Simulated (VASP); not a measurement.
# WC (P-6m2) in VASP: single point with r2SCAN

Aim: the single point of WC with r2SCAN.

Program: VASP 6.6.1. These are calculated values, not measurements. Logs are shortened: lines on timing, memory, paths and dates and some standing lists are left out, and cuts for length are marked.

### Step 1. The cell of the first run

Symmetry: P-6m2, No. 187, hexagonal system. Conventional cell: a = 2.933 Å, b = 2.933 Å, c = 2.852 Å, α = 90.00°, β = 90.00°, γ = 120.00°. Within 3.0 Å of W (site symmetry -6m2) lie 6 C at 2.21 Å and 8 W at 2.85 to 2.93 Å. Within 3.0 Å of C (site symmetry -6m2) lie 6 W at 2.21 Å and 8 C at 2.85 to 2.93 Å.

### Step 2. Single point, r2SCAN (10.62 Å³/atom)

POSCAR

```
WC
1.0
    2.9328322348      0.0000000000      0.0000000000
   -1.4664161174      2.5399072204      0.0000000000
    0.0000000000      0.0000000000      2.8524589995
W C
1 1
Direct
    0.0000000000      0.0000000000      0.0000000000
    0.6666666667      0.3333333333      0.5000000000
```

INCAR.step1

```
SYSTEM = WC
PREC     = Accurate       ! precision mode
ENCUT    = 1430           ! plane-wave cutoff, eV
ISMEAR   = 0              ! smearing method
SIGMA    = 0.05           ! smearing width, eV
LREAL    = .FALSE.        ! projectors in reciprocal space
LASPH    = .TRUE.         ! aspherical terms in the spheres
NELM     = 120            ! most SCF steps
NBANDS   = 16             ! bands
GGA      = PE             ! functional
ALGO     = Normal         ! electronic algorithm
EDIFF    = 1E-5           ! SCF threshold, eV
LWAVE    = .TRUE.         ! write WAVECAR
LCHARG   = .FALSE.        ! write CHGCAR
GGA_COMPAT= .FALSE.
```

INCAR.step2

```
SYSTEM = WC
PREC     = Accurate       ! precision mode
ENCUT    = 1430           ! plane-wave cutoff, eV
EDIFF    = 1E-6           ! SCF threshold, eV
ISMEAR   = 0              ! smearing method
SIGMA    = 0.05           ! smearing width, eV
LREAL    = .FALSE.        ! projectors in reciprocal space
LASPH    = .TRUE.         ! aspherical terms in the spheres
NELM     = 120            ! most SCF steps
ALGO     = Normal         ! electronic algorithm
ISIF     = 2              ! what is computed and relaxed
LWAVE    = .FALSE.        ! write WAVECAR
LCHARG   = .FALSE.        ! write CHGCAR
METAGGA  = R2SCAN         ! meta-GGA
LMIXTAU  = .TRUE.       
NBANDS   = 16             ! bands
ISTART   = 1            
GGA_COMPAT= .FALSE.
```

KPOINTS

```
Automatic mesh
0
G
  14 14 12
  0 0 0
```

Potentials or basis: VASP PAW PBE potentials, release 64 (W_sv, C_h).

Launch:

```console
> cat potpaw_PBE.64/W_sv/POTCAR potpaw_PBE.64/C_h/POTCAR > POTCAR
> cp INCAR.step1 INCAR
> mpirun -np 1 vasp_std > vasp.out
> cp INCAR.step2 INCAR
> mpirun -np 1 vasp_std > vasp.out
```

OUTCAR:

```text
SYSTEM = WC
   PREC = Accurate
   ENCUT = 1430
   EDIFF = 1E-6
   ISMEAR = 0
   LREAL = .FALSE.
   LASPH = .TRUE.
   NELM = 120
   ISIF = 2
   METAGGA = R2SCAN
   ISTART = 1

 ion  position               nearest neighbor table
   1  0.000  0.000  0.000-   2 2.21   2 2.21   2 2.21   2 2.21   2 2.21   2 2.21
   2  0.667  0.333  0.500-   1 2.21   1 2.21   1 2.21   1 2.21   1 2.21   1 2.21

  LATTYP: Found a hexagonal cell.
 ALAT       =     2.9328322348
 C/A-ratio  =     0.9725953519

  Lattice vectors:

 A1 = (   2.9328322348,   0.0000000000,   0.0000000000)
 A2 = (  -1.4664161174,   2.5399072204,   0.0000000000)
 A3 = (   0.0000000000,   0.0000000000,   2.8524589995)

Analysis of symmetry for initial positions (statically):
=====================================================================
 Subroutine PRICEL returns:
 Original cell was already a primitive cell.

 Routine SETGRP: Setting up the symmetry group for a
 hexagonal supercell.

 Subroutine GETGRP returns: Found 12 space group operations
 (whereof 12 operations were pure point group operations)
 out of a pool of 24 trial point group operations.

The static configuration has the point symmetry D_3h.

Analysis of symmetry for dynamics (positions and initial velocities):
=====================================================================
 Subroutine PRICEL returns:
 Original cell was already a primitive cell.

 Routine SETGRP: Setting up the symmetry group for a
 hexagonal supercell.

 Subroutine GETGRP returns: Found 12 space group operations
 (whereof 12 operations were pure point group operations)
 out of a pool of 24 trial point group operations.

The dynamic configuration has the point symmetry D_3h.

 Subroutine INISYM returns: Found 12 space group operations
 (whereof 12 operations are pure point group operations),
 and found     1 'primitive' translations

----------------------------------------------------------------------------------------

                                     Primitive cell

  volume of cell :      21.2483

  direct lattice vectors                    reciprocal lattice vectors
     2.932832235  0.000000000  0.000000000     0.340967338  0.196857584  0.000000000
    -1.466416117  2.539907220  0.000000000     0.000000000  0.393715169  0.000000000
     0.000000000  0.000000000  2.852459000     0.000000000  0.000000000  0.350574715

  length of vectors
     2.932832235  2.932832235  2.852459000     0.393715169  0.393715169  0.350574715

  position of ions in fractional coordinates (direct lattice)
     0.000000000  0.000000000  0.000000000
     0.666666667  0.333333333  0.500000000

  ion indices of the primitive-cell ions
   primitive index   ion index
                 1           1
                 2           2

----------------------------------------------------------------------------------------

 KPOINTS: Automatic mesh

Automatic generation of k-mesh.
 Grid dimensions read from file:
 generate k-points for:   14   14   12

 Generating k-lattice:

  Cartesian coordinates                     Fractional coordinates (reciprocal lattice)
     0.024354810  0.014061256  0.000000000     0.071428571  0.000000000  0.000000000
     0.000000000  0.028122512  0.000000000     0.000000000  0.071428571  0.000000000
     0.000000000  0.000000000  0.029214560     0.000000000  0.000000000  0.083333333

  Length of vectors
     0.028122512  0.028122512  0.029214560

  Shift w.r.t. Gamma in fractional coordinates (k-lattice)
     0.000000000  0.000000000  0.000000000

 Subroutine IBZKPT returns following result:
 ===========================================

 Found    168 irreducible k-points:

 Following reciprocal coordinates:
            Coordinates               Weight
  0.000000  0.000000  0.000000      1.000000
  0.071429 -0.000000  0.000000      6.000000
  0.142857  0.000000  0.000000      6.000000
  0.214286 -0.000000  0.000000      6.000000
  0.285714  0.000000  0.000000      6.000000
  0.357143 -0.000000  0.000000      6.000000
[... 16 lines left out ...]
  0.285714  0.285714  0.000000      6.000000
  0.357143  0.285714  0.000000      6.000000
 [... further k-points ...]
   k-points           NKPTS =    168   k-points in BZ     NKDIM =    168   number of bands    NBANDS=     16
   number of dos      NEDOS =    301   number of ions     NIONS =      2
   total plane-waves  NPLWV =  46656
   dimension x,y,z NGX =    36 NGY =   36 NGZ =   36
   dimension x,y,z NGXF=    72 NGYF=   72 NGZF=   72
   ions per type =               1   1
   NGX,Y,Z   is equivalent  to a cutoff of  20.41, 20.41, 20.98 a.u.
   NGXF,Y,Z  is equivalent  to a cutoff of  40.81, 40.81, 41.96 a.u.
 SYSTEM =  WC
   PREC   = accura    normal or accurate (medium, high low for compatibility)
   ISTART =      1    job   : 0-new  1-cont  2-samecut
   ICHARG =      0    charge: 1-file 2-atom 10-const
   ISPIN  =      1    spin polarized calculation?
   LNONCOLLINEAR =      F non collinear calculations
   LSORBIT =      F    spin-orbit coupling
   LASPH  =      T    aspherical Exc in radial PAW
   ENCUT  = 1430.0 eV 105.10 Ry   10.25 a.u.   9.04  9.04  8.80*2*pi/ulx,y,z
   NELM   =    120;   NELMIN=  2; NELMDL=  0     # of ELM steps
   EDIFF  = 0.1E-05   stopping-criterion for ELM
   LREAL  =      F    real-space projection
   EDIFFG = 0.1E-04   stopping-criterion for IOM
   NSW    =      0    number of steps for IOM
   IBRION =     -1    ionic relax: 0-MD 1-quasi-New 2-CG
   NFREE  =      0    steps in history (QN), initial steepest desc. (CG)
   ISIF   =      2    stress and relaxation
   ISYM   =      2    0-nonsym 1-usesym 2-fastsym
   POTIM  = 0.5000    time-step for ionic-motion
   TEBEG  =    0.0;   TEEND  =   0.0 temperature during run
   PSTRESS=    0.0 pullay stress
   NELECT =      18.0000    total number of electrons
   NUPDOWN=      -1.0000    fix difference up-down
   EMIN   =  10.00;   EMAX   =-10.00  energy-range for DOS
   EFERMI =   0.00;   METHOD = LEGACY
   ISMEAR =     0;   SIGMA  =   0.05  broadening in eV -4-tet -1-fermi 0-gaus
   EFERMI_NEDOS =   21; number of points for ismear=-14 and -15
   IALGO  =     38    algorithm
   IMIX   =      4    mixing-type and parameters
     AMIX     =   0.40;   BMIX     =  1.00
     AMIX_MAG =   1.60;   BMIX_MAG =  1.00
  volume/ion in A,a.u.               =      10.62        71.70
  Fermi-wavevector in a.u.,A,eV,Ry     =   1.549022  2.927227 32.646748  2.399468
  Thomas-Fermi vector in A             =   2.653888
   LORBIT       =      0    0 simple, 1 ext, 2 COOP (PROOUT), +10 PAW based schemes
   METAGGA = R2SCAN    functional components
   LHFCALC =     F    Hartree Fock is set to
   AEXX    =    0.0000 exact exchange contribution
   IVDW    =     0    specifies the selected vdW correction
   LEPSILON=     F    determine dielectric tensor
   LRPA    =     F    only Hartree local field effects (RPA)
 non-spin polarized calculation
 Gauss-broadening in eV      SIGMA  =   0.05
  energy-cutoff  :     1430.00
  volume of cell :       21.25
 maximum number of plane-waves:      2636
   NGX = 19   NGY = 19   NGZ = 17

 number of electron      18.0000000 magnetization

 Free energy of the ion-electron system (eV)
  ---------------------------------------------------
  ext. energy  EPLUGINS =         0.00000000
  ---------------------------------------------------
  free energy    TOTEN  =       -61.61960568 eV

  energy without entropy =      -61.61920507  energy(sigma->0) =      -61.61940537

 E-fermi :  10.9505     XC(G=0): -14.8226

 val. band max:       10.9383436835   @ k =   0.0714   0.0714   0.4167
 cond. band min:      10.9586271435   @ k =   0.0714  -0.0000   0.3333
 fundamental gap:      0.0202834600
 Fermi energy:        10.9505459617

 k-point     1 :       0.0000    0.0000    0.0000
  band No.  band energies     occupation
      1     -65.0453      2.00000
      2     -28.3455      2.00000
      3     -28.2585      2.00000
      4     -28.2585      2.00000
      5      -4.1041      2.00000
      6       6.6043      2.00000
[... 8 lines left out ...]
     15      25.9990      0.00000
     16      28.2915      0.00000

 k-point     2 :       0.0714   -0.0000    0.0000
  band No.  band energies     occupation
      1     -65.0425      2.00000
      2     -28.3402      2.00000
      3     -28.2995      2.00000
      4     -28.2678      2.00000
      5      -3.9705      2.00000
      6       6.6477      2.00000
[... 8 lines left out ...]
     15      25.7076      0.00000
     16      28.5821      0.00000

 k-point     3 :       0.1429    0.0000    0.0000
  band No.  band energies     occupation
      1     -65.0345      2.00000
      2     -28.4132      2.00000
      3     -28.3255      2.00000
      4     -28.2936      2.00000
      5      -3.5868      2.00000
      6       6.4071      2.00000
[... 8 lines left out ...]
     15      25.3660      0.00000
     16      29.3985      0.00000

 k-point     4 :       0.2143   -0.0000    0.0000
  band No.  band energies     occupation
      1     -65.0229      2.00000
      2     -28.5742      2.00000
      3     -28.3308      2.00000
      4     -28.3042      2.00000
      5      -3.0022      2.00000
      6       5.6991      2.00000
[... 8 lines left out ...]
     15      25.4395      0.00000
     16      30.1464      0.00000
[... 324 lines left out ...]
 k-point    22 :       0.3571    0.2143    0.0000
  band No.  band energies     occupation
      1     -64.9832      2.00000
      2     -28.9371      2.00000
      3     -28.6313      2.00000
      4     -28.2307      2.00000
      5      -0.3605      2.00000
      6       4.0585      2.00000
[... 8 lines left out ...]
     15      26.3070      0.00000
     16      28.6178      0.00000

 k-point    23 :       0.2857    0.2857    0.0000
  band No.  band energies     occupation
      1     -64.9825      2.00000
      2     -28.8941      2.00000
      3     -28.6866      2.00000
      4     -28.2295      2.00000
      5      -0.2967      2.00000
      6       4.1659      2.00000
[... 8 lines left out ...]
     15      27.0263      0.00000
     16      28.1575      0.00000

 k-point    24 :       0.3571    0.2857    0.0000
  band No.  band energies     occupation
      1     -64.9807      2.00000
      2     -28.8699      2.00000
      3     -28.7410      2.00000
      4     -28.2262      2.00000
      5      -0.1286      2.00000
      6       4.1966      2.00000
[... 8 lines left out ...]
     15      26.7597      0.00000
     16      27.5983      0.00000

 [... further k-points ...]
[... 5 lines left out ...]
  --------------------------------------------------------------------------------------
  -------------------------------------------------------------------------------------
  Total       -0.7933520     -0.7933520     -0.7702551      0.0000000      0.0000000      0.0000000
  in kB      -59.8207706    -59.8207706    -58.0792054      0.0000000      0.0000000      0.0000000
  external PRESSURE =     -59.2402488 kB  Pullay stress =       0.0000000 kB

 VOLUME and BASIS-vectors are now :
 -----------------------------------------------------------------------------
  energy-cutoff  :     1430.00
  volume of cell :       21.25
      direct lattice vectors                 reciprocal lattice vectors
     2.932832235  0.000000000  0.000000000     0.340967338  0.196857584  0.000000000
    -1.466416117  2.539907220  0.000000000     0.000000000  0.393715169  0.000000000
     0.000000000  0.000000000  2.852459000     0.000000000  0.000000000  0.350574715

 POSITION                                       TOTAL-FORCE (eV/Angst)
 -----------------------------------------------------------------------------------
      0.00000      0.00000      0.00000        -0.000000      0.000000      0.000000
      1.46642      0.84664      1.42623         0.000000     -0.000000      0.000000
 -----------------------------------------------------------------------------------
    total drift:                               -0.000000      0.000000      0.000000

  FREE ENERGIE OF THE ION-ELECTRON SYSTEM (eV)
  ---------------------------------------------------
  free  energy   TOTEN  =       -61.6196056802 eV

  energy  without entropy=      -61.6192050689  energy(sigma->0) =      -61.61940537
```

Run time: 3.8 min. Hardware: 1 thread of Intel Xeon 6975P-C (Granite Rapids), shared host; peak memory 0.42 GiB.

Results:

```yaml
Free_energy: -61.6196 eV
Pressure: -5.9 GPa
Band_gap_on_the_k_mesh: zero (bands 9 and 10 overlap by 1.30 eV)
```

Stress tensor (GPa, compression positive):
```
-5.98  0.00  0.00
 0.00 -5.98  0.00
 0.00  0.00 -5.81
```

Caveat: the cell stands under tension; the PAW data sets were made with another functional, which shifts forces and pressure a little; spin-orbit coupling is left out, which moves the levels of the heavy elements.

The gap in the log of VASP goes by the Fermi energy; the results here count the filled bands.